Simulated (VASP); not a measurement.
The system is Au2S3.

```xyz
5
Lattice="4.1666 0.0000 0.0000 -2.0833 3.6083 0.0000 0.0000 0.0000 8.7093" Properties=species:S:1:pos:R:3 pbc="T T T"
S     0.0000    2.4056    4.3546
S     2.0833    1.2028    4.3546
S     0.0000    0.0000    4.3546
Au    0.0000    2.4056    0.0000
Au    2.0833    1.2028    0.0000
```

The cell was generated, and may not be a known phase.

| Item | Value |
| --- | --- |
| Program | VASP 6.6.1 |
| Task | relaxation of cell and atoms |
| Functional | PBE |
| Potentials or basis | VASP PAW PBE potentials, release 64 (S, Au) |
| Cutoff | 500 eV |
| k mesh | 3 × 3 × 2 |
| Occupations | gaussian, width 0.15 eV |
| Spin | no spin polarisation |

At the start: pressure 9.8 GPa; volume 26.19 Å³/atom.

Task: Where does the relaxation end?

Result: Over 3 steps the energy falls by 121.1 meV/atom and the volume is 29.24 Å³/atom (+11.7 %); space group P6/mmm (No. 191, to 0.1 Å) before and after.

The path:
```csv
step,energy change (eV),largest force (eV/Å),pressure (GPa),volume (Å³)
1,0.0000,0.0000,9.79,130.94
2,-0.1241,0.0000,-5.41,162.98
3,-0.6055,0.0000,-0.23,146.21
```

Final structure:
```
S Au
1.0
     4.40398    0.00000    0.00000
    -2.20199    3.81396    0.00000
     0.00000    0.00000    8.70450
S Au
3 2
Direct
  0.33333 0.66667 0.50000
  0.66667 0.33333 0.50000
  0.00000 0.00000 0.50000
  0.33333 0.66667 0.00000
  0.66667 0.33333 0.00000
```

Caveat: the k points lie up to 0.55 Å⁻¹ apart in the final cell.

The PBE cell relaxation behind this (5 atoms in its input) took 1.8 min on one MPI rank of Intel Xeon 8481C. The command was `mpirun -np 1 vasp_std > vasp.out`. The host was shared with other jobs, which can slow a run.
